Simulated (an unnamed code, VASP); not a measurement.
Ni in VASP and in the unnamed code

```
Ni
1.0
    -1.41412    1.41412    1.41412
     1.41412   -1.41412    1.41412
     1.41412    1.41412   -1.41412
Ni
1
Direct
  0.00000 0.00000 0.00000
```

Alike in both runs: task single point; functional RPBE; k mesh 26 × 26 × 26; occupations fermi-dirac, width 0.05 eV; collinear spin.

|  | VASP | unnamed code |
| --- | --- | --- |
| version | VASP 6.6.1 | unnamed code |
| potentials or method | VASP PAW PBE potentials, release 64 (Ni) | plane waves (420 eV) with PAW, scalar-relativistic |
| plane-wave cutoff (eV) | 520 | 420 |
| valence electrons in the cell | 10 | 18 |

```csv
,VASP,unnamed code,unnamed code less VASP
net moment per atom (μB),0.57,0.58,+0.010
size of the moment on the site where the two differ most (μB),0.58,0.61,+0.032
```

VASP's potentials were made for PBE, not for RPBE. Site moments also hang on the region over which each program counts them. The functional is the same, so the differences come from potentials, cutoffs and numerics. VASP's potentials hold 10 valence electrons a cell and the unnamed code's 18, so a difference there can come from the potentials and not from the codes.

Cost of the runs:

|  | VASP | unnamed code |
| --- | --- | --- |
| wall time | not given | 6.7 s |
| run on | 1 core | 2 threads |
| processor | Intel Xeon 8259CL | Arm Neoverse V2 |
| launch command | `mpirun -np 1 vasp_std > vasp.out` | not recorded |

Each time is that of a single run on a shared host, so it is rough. A time includes anything else that the run computed. The unnamed code was a development build.
